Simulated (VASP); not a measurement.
Crystal: Cd2S.

```
Cd S
1.0
     3.88327    0.00000    0.00000
     0.00000    3.88327    0.00000
     0.00000    0.00000    5.03186
Cd S
2 1
Direct
  0.50000 0.50000 0.50000
  0.50000 0.50000 0.00000
  0.00000 0.00000 0.00000
```

The cell was generated, and may not be a known phase.

* Program: VASP 6.6.1
* Task: relaxation of cell and atoms
* Functional: PBE
* Potentials or basis: VASP PAW PBE potentials, release 64 (Cd, S)
* Cutoff: 500 eV
* k mesh: 5 × 5 × 4
* Occupations: gaussian, width 0.2 eV
* Spin: no spin polarisation

At the start: pressure 6.1 GPa; volume 25.29 Å³/atom.

**Question.** Where does the relaxation end?

**Answer.** Over 5 steps the energy falls by 240.5 meV/atom and the volume is 28.24 Å³/atom (+11.6 %); space group P4/mmm (No. 123, to 0.1 Å) before and after.

Step by step:
```tsv
step	energy change (eV)	largest force (eV/Å)	pressure (GPa)	volume (Å³)
1	0.0000	0.0000	6.15	75.88
2	-0.6589	0.0000	-1.28	86.30
3	-0.6675	0.0000	-1.53	87.21
4	-0.6754	0.0000	-1.94	89.00
5	-0.7214	0.0000	0.05	84.72
```

Final structure:
```
CELL_PARAMETERS angstrom
3.73117 0.00000 0.00000
0.00000 3.73117 0.00000
0.00000 0.00000 6.08524
ATOMIC_POSITIONS crystal
Cd 0.50000 0.50000 0.50000
Cd 0.50000 0.50000 0.00000
S 0.00000 0.00000 0.00000
```

Caveat: a cell axis changed by over 15 % at a fixed basis, so the end point is rough.

Cost: the PBE cell relaxation behind this (3 atoms in its input) needed 81 s of wall time on one MPI rank of Intel Xeon 8481C. The command was `mpirun -np 1 vasp_std > vasp.out`. The host was shared with other jobs.
